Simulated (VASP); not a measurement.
# CaB15N16 (a cell with a defect): single point with PBE

The system is CaB15N16 (a cell with a defect).

```
B Ca N
1.0
    -3.62411    3.62411   -3.62411
     3.62411    3.62411    3.62411
     3.62411   -3.62411   -3.62411
B Ca N
15 1 16
Direct
  0.98907 0.98907 0.98866
  0.99960 0.25000 0.76093
  0.99960 0.51093 0.50000
  0.98907 0.73866 0.23907
  0.25000 0.99960 0.76093
  0.25000 0.51093 0.24960
  0.25000 0.75000 0.00000
  0.51093 0.99960 0.50000
  0.51093 0.25000 0.24960
  0.50040 0.50040 0.01134
  0.50040 0.76134 0.75040
  0.73866 0.98907 0.23907
  0.75000 0.25000 0.00000
  0.76134 0.50040 0.75040
  0.75000 0.75000 0.50000
  0.25000 0.25000 0.50000
  0.93390 0.93390 0.18390
  0.99607 0.25000 0.00723
  0.01115 0.50393 0.75393
  0.99607 0.75723 0.50000
  0.25000 0.99607 0.00723
  0.25000 0.25000 0.81610
  0.25000 0.56610 0.50000
  0.25000 0.75723 0.24607
  0.50393 0.01115 0.75393
  0.56610 0.25000 0.50000
  0.50393 0.50393 0.26115
  0.48885 0.74277 0.99277
  0.75723 0.99607 0.50000
  0.75723 0.25000 0.24607
  0.74277 0.48885 0.99277
  0.74277 0.74277 0.73885
```

```yaml
Program: VASP 6.6.1
Task: single point
Functional: PBE
Potentials_or_basis: VASP PAW PBE potentials, release 64 (B, Ca_sv, N)
Cutoff: 520 eV
k_mesh: 1 × 1 × 1, shifted
Occupations: gaussian, width 0.01 eV
Spin: collinear spin
Fixed_moment: 2 μB
Dipole_correction: no
Charge: 1
Further_INCAR_settings: LREAL = Auto; ALGO = Normal; EDIFF = 1e-06; NBANDS = 94; NELECT = 134.0
```

* Largest force: 0.071 eV/Å
* Net moment: 2.00 μB per cell
* Site moments: B -0.01, +0.01 (each value once); Ca +0.20; N +0.23, +0.04 (each value once) μB
* Valence electrons inside the program's atomic spheres: B 2.06, 2.14 (each value once); Ca 8.82; N 4.04, 3.96 (each value once)

Forces on the atoms (eV/Å):
```
B    0.002  0.020 -0.002
B   -0.002  0.002  0.020
B   -0.002 -0.020 -0.002
B    0.002  0.002 -0.020
B   -0.020  0.002  0.002
B   -0.020 -0.002 -0.002
B    0.000  0.000  0.000
B    0.002 -0.020  0.002
B    0.002 -0.002  0.020
B   -0.002  0.020  0.002
B   -0.002 -0.002 -0.020
B    0.020  0.002 -0.002
B    0.000  0.000  0.000
B    0.020 -0.002  0.002
B    0.000  0.000  0.000
Ca   0.000  0.000  0.000
N   -0.041 -0.041  0.041
N    0.014 -0.014 -0.031
N   -0.031  0.014 -0.014
N    0.014  0.031  0.014
N    0.031 -0.014 -0.014
N    0.041 -0.041 -0.041
N    0.041  0.041  0.041
N    0.031  0.014  0.014
N    0.014  0.014  0.031
N   -0.041  0.041 -0.041
N    0.014 -0.031 -0.014
N   -0.031 -0.014  0.014
N   -0.014  0.031 -0.014
N   -0.014  0.014 -0.031
N   -0.014 -0.014  0.031
N   -0.014 -0.031  0.014
```

Wall time 110 s on 1 thread of Intel(R) Xeon(R) Platinum 8488C (Sapphire Rapids), with other jobs on the host, peak memory 0.4 GiB.

Caveat: the k points lie up to 1.23 Å⁻¹ apart, too coarse for converged energies, forces and pressures; the cell carries a net charge on a neutralising background, which shifts energy and pressure; the total moment is fixed, so each spin has its own Fermi level and the state may be an excited one.
